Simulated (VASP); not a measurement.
# InSb (Pmmn) in VASP: a series of runs

InSb is run at these levels: PBE; tasks: single point.

All numbers are computed with VASP 6.6.1; they aren't measurements. Logs are shortened: lines on timing, memory, paths and dates and some standing lists are left out, and cuts for length are marked.

**1. The cell of the first run**

The structure is orthorhombic, space group Pmmn (No. 59). Conventional cell: a = 5.248 Å, b = 5.595 Å, c = 3.000 Å, α = 90.00°, β = 90.00°, γ = 90.00°. In (site symmetry mm2) has 8 Sb at 2.67 to 3.76 Å and 6 In at 3.00 to 3.84 Å within 3.9 Å. Sb (site symmetry mm2) has 8 In at 2.67 to 3.76 Å and 2 Sb at 3.00 Å within 3.8 Å.

**2. Single point, PBE (22.03 Å³/atom)**

The input, INCAR:

```
SYSTEM = InSb
PREC     = Accurate       ! precision mode
ENCUT    = 520            ! plane-wave cutoff, eV
EDIFF    = 1E-6           ! SCF threshold, eV
ISMEAR   = -1             ! smearing method
SIGMA    = 0.08           ! smearing width, eV
LREAL    = .False.        ! projectors in reciprocal space
LASPH    = .True.         ! aspherical terms in the spheres
NELM     = 80             ! most SCF steps
ALGO     = Normal         ! electronic algorithm
ISIF     = 2              ! what is computed and relaxed
LWAVE    = .False.        ! write WAVECAR
LCHARG   = .False.        ! write CHGCAR
GGA      = PE             ! functional
NBANDS   = 26             ! bands
```

The input, KPOINTS:

```
Automatic mesh
0
Gamma
  6 6 11
  0 0 0
```

The input, POSCAR:

```
InSb
1.0
    5.2476427844      0.0000000000      0.0000000000
    0.0000000000      5.5953958530      0.0000000000
    0.0000000000      0.0000000000      3.0004722510
In Sb
2 2
Direct
    0.0000000000      0.0000000000      0.0000000000
    0.5000000000      0.5000000000      0.0000000000
    0.5000000000      0.0000000000      0.8350000000
    0.0000000000      0.5000000000      0.1650000000
```

Potentials or basis: VASP PAW PBE potentials, release 64 (In_d, Sb).

On the command line:

```bash
> cat potpaw_PBE.64/In_d/POTCAR potpaw_PBE.64/Sb/POTCAR > POTCAR
> mpirun -np 1 vasp_std > vasp.out
```

OUTCAR:

```text
SYSTEM = InSb
   PREC = Accurate
   ENCUT = 520
   EDIFF = 1E-6
   ISMEAR = -1
   LREAL = .False.
   LASPH = .True.
   NELM = 80
   ISIF = 2
   GGA = PE

 ion  position               nearest neighbor table
   1  0.000  0.000  0.000-   3 2.67   3 2.67   4 2.84   4 2.84   3 3.63   3 3.63   4 3.76   4 3.76
                             2 3.84   2 3.84   2 3.84   2 3.84
   2  0.500  0.500  0.000-   4 2.67   4 2.67   3 2.84   3 2.84   4 3.63   4 3.63   3 3.76   3 3.76
                             1 3.84   1 3.84   1 3.84   1 3.84
   3  0.500  0.000  0.835-   1 2.67   1 2.67   2 2.84   2 2.84   1 3.63   1 3.63   2 3.76   2 3.76

   4  0.000  0.500  0.165-   2 2.67   2 2.67   1 2.84   1 2.84   2 3.63   2 3.63   1 3.76   1 3.76

  LATTYP: Found a simple orthorhombic cell.
 ALAT       =     3.0004722510
 B/A-ratio  =     1.7489389487
 C/A-ratio  =     1.8648383937

  Lattice vectors:

 A1 = (   0.0000000000,   0.0000000000,   3.0004722510)
 A2 = (   5.2476427844,   0.0000000000,   0.0000000000)
 A3 = (   0.0000000000,   5.5953958530,   0.0000000000)

Analysis of symmetry for initial positions (statically):
=====================================================================
 Subroutine PRICEL returns:
 Original cell was already a primitive cell.

 Routine SETGRP: Setting up the symmetry group for a
 simple orthorhombic supercell.

 Subroutine GETGRP returns: Found  8 space group operations
 (whereof  4 operations were pure point group operations)
 out of a pool of  8 trial point group operations.

The static configuration has the point symmetry C_2v.
 The point group associated with its full space group is D_2h.

Analysis of symmetry for dynamics (positions and initial velocities):
=====================================================================
 Subroutine PRICEL returns:
 Original cell was already a primitive cell.

 Routine SETGRP: Setting up the symmetry group for a
 simple orthorhombic supercell.

 Subroutine GETGRP returns: Found  8 space group operations
 (whereof  4 operations were pure point group operations)
 out of a pool of  8 trial point group operations.

The dynamic configuration has the point symmetry C_2v.
 The point group associated with its full space group is D_2h.

 Subroutine INISYM returns: Found  8 space group operations
 (whereof  4 operations are pure point group operations),
 and found     1 'primitive' translations

----------------------------------------------------------------------------------------

                                     Primitive cell

  volume of cell :      88.1018

  direct lattice vectors                    reciprocal lattice vectors
     5.247642784  0.000000000  0.000000000     0.190561751  0.000000000  0.000000000
     0.000000000  5.595395853  0.000000000     0.000000000  0.178718365  0.000000000
     0.000000000  0.000000000  3.000472251     0.000000000  0.000000000  0.333280869

  length of vectors
     5.247642784  5.595395853  3.000472251     0.190561751  0.178718365  0.333280869

  position of ions in fractional coordinates (direct lattice)
     0.000000000  0.000000000  0.000000000
     0.500000000  0.500000000  0.000000000
     0.500000000  0.000000000  0.835000000
     0.000000000  0.500000000  0.165000000

  ion indices of the primitive-cell ions
   primitive index   ion index
                 1           1
                 2           2
                 3           3
                 4           4

----------------------------------------------------------------------------------------

 KPOINTS: Automatic mesh

Automatic generation of k-mesh.
 Grid dimensions read from file:
 generate k-points for:    6    6   11

 Generating k-lattice:

  Cartesian coordinates                     Fractional coordinates (reciprocal lattice)
     0.031760292  0.000000000  0.000000000     0.166666667  0.000000000  0.000000000
     0.000000000  0.029786394  0.000000000     0.000000000  0.166666667  0.000000000
     0.000000000  0.000000000  0.030298261     0.000000000  0.000000000  0.090909091

  Length of vectors
     0.031760292  0.029786394  0.030298261

  Shift w.r.t. Gamma in fractional coordinates (k-lattice)
     0.000000000  0.000000000  0.000000000

 Subroutine IBZKPT returns following result:
 ===========================================

 Found     96 irreducible k-points:

 Following reciprocal coordinates:
            Coordinates               Weight
  0.000000  0.000000  0.000000      1.000000
  0.166667  0.000000  0.000000      2.000000
  0.333333  0.000000  0.000000      2.000000
  0.500000  0.000000  0.000000      1.000000
  0.000000  0.166667  0.000000      2.000000
  0.166667  0.166667  0.000000      4.000000
[... 16 lines left out ...]
  0.333333  0.166667  0.090909      8.000000
  0.500000  0.166667  0.090909      4.000000
 [... further k-points ...]
   k-points           NKPTS =     96   k-points in BZ     NKDIM =     96   number of bands    NBANDS=     26
   number of dos      NEDOS =    301   number of ions     NIONS =      4
   total plane-waves  NPLWV =  40320
   dimension x,y,z NGX =    40 NGY =   42 NGZ =   24
   dimension x,y,z NGXF=    80 NGYF=   84 NGZF=   48
   ions per type =               2   2
   NGX,Y,Z   is equivalent  to a cutoff of  12.67, 12.48, 13.30 a.u.
   NGXF,Y,Z  is equivalent  to a cutoff of  25.34, 24.96, 26.60 a.u.
 SYSTEM =  InSb
   PREC   = accura    normal or accurate (medium, high low for compatibility)
   ISTART =      0    job   : 0-new  1-cont  2-samecut
   ICHARG =      2    charge: 1-file 2-atom 10-const
   ISPIN  =      1    spin polarized calculation?
   LNONCOLLINEAR =      F non collinear calculations
   LSORBIT =      F    spin-orbit coupling
   LASPH  =      T    aspherical Exc in radial PAW
   ENCUT  =  520.0 eV  38.22 Ry    6.18 a.u.   9.76 10.40  5.58*2*pi/ulx,y,z
   NELM   =     80;   NELMIN=  2; NELMDL= -5     # of ELM steps
   EDIFF  = 0.1E-05   stopping-criterion for ELM
   LREAL  =      F    real-space projection
   EDIFFG = 0.1E-04   stopping-criterion for IOM
   NSW    =      0    number of steps for IOM
   IBRION =     -1    ionic relax: 0-MD 1-quasi-New 2-CG
   NFREE  =      0    steps in history (QN), initial steepest desc. (CG)
   ISIF   =      2    stress and relaxation
   ISYM   =      2    0-nonsym 1-usesym 2-fastsym
   POTIM  = 0.5000    time-step for ionic-motion
   TEBEG  =    0.0;   TEEND  =   0.0 temperature during run
   PSTRESS=    0.0 pullay stress
   NELECT =      36.0000    total number of electrons
   NUPDOWN=      -1.0000    fix difference up-down
   EMIN   =  10.00;   EMAX   =-10.00  energy-range for DOS
   EFERMI =   0.00;   METHOD = LEGACY
   ISMEAR =    -1;   SIGMA  =   0.08  broadening in eV -4-tet -1-fermi 0-gaus
   EFERMI_NEDOS =   21; number of points for ismear=-14 and -15
   IALGO  =     38    algorithm
   IMIX   =      4    mixing-type and parameters
     AMIX     =   0.40;   BMIX     =  1.00
     AMIX_MAG =   1.60;   BMIX_MAG =  1.00
  volume/ion in A,a.u.               =      22.03       148.64
  Fermi-wavevector in a.u.,A,eV,Ry     =   1.214826  2.295688 20.079510  1.475802
  Thomas-Fermi vector in A             =   2.350233
   LORBIT       =      0    0 simple, 1 ext, 2 COOP (PROOUT), +10 PAW based schemes
   GGA     = PE    functional components
   LHFCALC =     F    Hartree Fock is set to
   AEXX    =    0.0000 exact exchange contribution
   IVDW    =     0    specifies the selected vdW correction
   LEPSILON=     F    determine dielectric tensor
   LRPA    =     F    only Hartree local field effects (RPA)
 non-spin polarized calculation
  energy-cutoff  :      520.00
  volume of cell :       88.10
 maximum number of plane-waves:      2398
 NGX is ok and might be reduce to    40

 number of electron      36.0000018 magnetization

 Free energy of the ion-electron system (eV)
  ---------------------------------------------------
  ext. energy  EPLUGINS =         0.00000000
  ---------------------------------------------------
  free energy    TOTEN  =       -11.36962123 eV

  energy without entropy =      -11.34019438  energy(sigma->0) =      -11.35490780

 E-fermi :  10.4891     XC(G=0): -11.0131

 val. band max:       10.4785371006   @ k =   0.0000   0.1667   0.1818
 cond. band min:      10.4922311786   @ k =   0.1667   0.0000   0.1818
 fundamental gap:      0.0136940780
 Fermi energy:        10.4890807179

 k-point     1 :       0.0000    0.0000    0.0000
  band No.  band energies     occupation
      1      -5.0974      2.00000
      2      -5.0495      2.00000
      3      -4.8862      2.00000
      4      -4.6636      2.00000
      5      -4.6349      2.00000
      6      -4.4677      2.00000
[... 18 lines left out ...]
     25      19.8490      0.00000
     26      20.1907      0.00000

 k-point     2 :       0.1667    0.0000    0.0000
  band No.  band energies     occupation
      1      -5.0567      2.00000
      2      -5.0294      2.00000
      3      -4.8902      2.00000
      4      -4.6545      2.00000
      5      -4.6472      2.00000
      6      -4.4854      2.00000
[... 18 lines left out ...]
     25      19.8092      0.00000
     26      20.2413      0.00000

 k-point     3 :       0.3333    0.0000    0.0000
  band No.  band energies     occupation
      1      -4.9862      2.00000
      2      -4.9605      2.00000
      3      -4.8933      2.00000
      4      -4.6989      2.00000
      5      -4.6271      2.00000
      6      -4.5301      2.00000
[... 572 lines left out ...]
 k-point    23 :       0.3333    0.1667    0.0909
  band No.  band energies     occupation
      1      -4.9375      2.00000
      2      -4.9262      2.00000
      3      -4.8446      2.00000
      4      -4.6978      2.00000
      5      -4.6170      2.00000
      6      -4.5347      2.00000
[... 18 lines left out ...]
     25      17.6638      0.00000
     26      18.4374      0.00000

 k-point    24 :       0.5000    0.1667    0.0909
  band No.  band energies     occupation
      1      -4.9017      2.00000
      2      -4.9017      2.00000
      3      -4.7807      2.00000
      4      -4.7807      2.00000
      5      -4.5796      2.00000
      6      -4.5796      2.00000
[... 18 lines left out ...]
     25      17.8775      0.00000
     26      17.8775      0.00000

 [... further k-points ...]

------------------------ aborting loop because EDIFF is reached ----------------------------------------

  FORCE on cell =-STRESS in cart. coord.  units (eV):
  Direction    XX          YY          ZZ          XY          YZ          ZX
  --------------------------------------------------------------------------------------
  -------------------------------------------------------------------------------------
  Total       22.7480528     12.3701859      8.4259547      0.0000000      0.0000000      0.0000000
  in kB      413.6853238    224.9583468    153.2304246      0.0000000      0.0000000      0.0000000
  external PRESSURE =     263.9580317 kB  Pullay stress =       0.0000000 kB

 VOLUME and BASIS-vectors are now :
 -----------------------------------------------------------------------------
  energy-cutoff  :      520.00
  volume of cell :       88.10
      direct lattice vectors                 reciprocal lattice vectors
     5.247642784  0.000000000  0.000000000     0.190561751  0.000000000  0.000000000
     0.000000000  5.595395853  0.000000000     0.000000000  0.178718365  0.000000000
     0.000000000  0.000000000  3.000472251     0.000000000  0.000000000  0.333280869

 POSITION                                       TOTAL-FORCE (eV/Angst)
 -----------------------------------------------------------------------------------
      0.00000      0.00000      0.00000         0.000000      0.000000      0.322207
      2.62382      2.79770      0.00000         0.000000      0.000000     -0.322207
      2.62382      0.00000      2.50539         0.000000      0.000000     -0.949875
      0.00000      2.79770      0.49508         0.000000      0.000000      0.949875
 -----------------------------------------------------------------------------------
    total drift:                               -0.000000      0.000000     -0.000000

  FREE ENERGIE OF THE ION-ELECTRON SYSTEM (eV)
  ---------------------------------------------------
  free  energy   TOTEN  =       -11.3696212261 eV

  energy  without entropy=      -11.3401943791  energy(sigma->0) =      -11.35490780
```

Wall time 4.3 min (1 thread of Oxide Virtual Turin-like, shared host); peak memory 0.29 GiB.

What came out:

```yaml
Free_energy: -11.3696 eV
Pressure: 26.4 GPa
Largest_force: 0.950 eV/Å
Band_gap_on_the_k_mesh: zero (bands 18 and 19 overlap by 3.67 eV)
```

Forces in eV/Å, atoms in the order of the input:
```
In   0.000  0.000  0.322
In   0.000  0.000 -0.322
Sb   0.000  0.000 -0.950
Sb   0.000  0.000  0.950
```

Caveat: the stress differs along the axes, from 15 to 41 GPa; spin-orbit coupling is left out, which moves the levels of the heavy elements.

[end of part 1 of 2]

The gap in the log of VASP goes by the Fermi energy; the results here count the filled bands.